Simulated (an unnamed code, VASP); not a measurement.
## Na in VASP and in the unnamed code

```
Na
1.0
    -1.88469    1.74487    2.47853
     1.74487   -1.88469    2.47853
     1.78512    1.78512   -2.57809
Na
1
Direct
  0.00000 0.00000 0.00000
```

Change from the starting cell: equal engineering shear yz, xz and xy -0.0550, equal normal strain along x, y and z -0.0250.

Alike in both runs: task single point; functional LDA; k mesh 18 × 18 × 18; occupations gaussian, width 0.15 eV; no spin polarisation.

```csv
,VASP,unnamed code
version,VASP 6.6.1,unnamed code
potentials or method,"VASP PAW LDA potentials, release 64 (Na_pv)","scalar-relativistic, plane waves, PAW"
plane-wave cutoff (eV),520,520
valence electrons in the cell,7,9
```

```tsv
	VASP	unnamed code	unnamed code less VASP
gap on the k mesh at the Fermi level (eV)	none	none	-
pressure (GPa)	0.7	0.9	+0.16
traceless stress, the component that is largest in VASP (GPa)	0.53	0.53	-0.002
```

LDA's correlation is that of Perdew and Zunger in VASP and of Perdew and Wang (1992) in the unnamed code. A gap of «none» marks a metal or a gap that the smearing closes. VASP's potentials hold 7 valence electrons a cell and the unnamed code's 9, so a difference there can come from the potentials and not from the codes.

Run times:

|  | VASP | unnamed code |
| --- | --- | --- |
| wall time | not given | 50 s |
| run on | 1 core | 1 thread |
| processor | Intel Xeon 6975P-C (Granite Rapids) | Arm Neoverse N1 |
| launch command | `mpirun -np 1 vasp_std > vasp.out` | `dft run input.yaml --threads 1 --pin off --max-ram 2048MiB --backend cpu --events-out ev --progress --plain --runs-dir out` |

Each time is that of a single run on a host shared with other jobs, which can slow it. A time includes anything else that the run computed. The unnamed code was a development build. These times show the scale of the cost.
